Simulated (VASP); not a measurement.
Input of a VASP 6.6.1 run:

INCAR

```
ALGO = Normal
EDIFF = 1E-6
ENCUT = 500
GGA = PE
GGA_COMPAT = False
ISIF = 2
ISMEAR = 0
ISPIN = 2
LASPH = True
LCHARG = False
LMAXMIX = 4
LORBIT = 11
LREAL = False
LWAVE = False
MAGMOM = 1 1 0 0 0 0
NBANDS = 36
NELM = 200
PREC = Accurate
SIGMA = 0.1
```

Contents of KPOINTS:

```
k-points
0
Gamma
  4 4 4
```

File POSCAR:

```
TaPtSe4
1.0
    0.0000000000      3.8762232142      3.8762232142
    3.8762232142      0.0000000000      3.8762232142
    3.8762232142      3.8762232142      0.0000000000
Ta Pt Se
1 1 4
Direct
    0.7500000000      0.7500000000      0.7500000000
    0.0000000000      0.0000000000      0.0000000000
    0.3753074197      0.3753074197      0.8740777408
    0.8740777408      0.3753074197      0.3753074197
    0.3753074197      0.3753074197      0.3753074197
    0.3753074197      0.8740777408      0.3753074197
```

Potentials or basis: VASP PAW PBE potentials, release 64 (Ta_pv, Pt, Se).

Run with:

```bash
$ cat potpaw_PBE.64/Ta_pv/POTCAR potpaw_PBE.64/Pt/POTCAR potpaw_PBE.64/Se/POTCAR > POTCAR
$ mpirun -np 1 vasp_std > vasp.out
```

Q: Estimate the pressure.

A: 0.0 GPa.

Q: Predict the net moment.

A: 0.00 μB per cell.

Cost: the PBE single point behind this (6 atoms in its input) needed 93 s of wall time on one MPI rank of Intel Xeon (Emerald Rapids). The host was shared with other jobs.
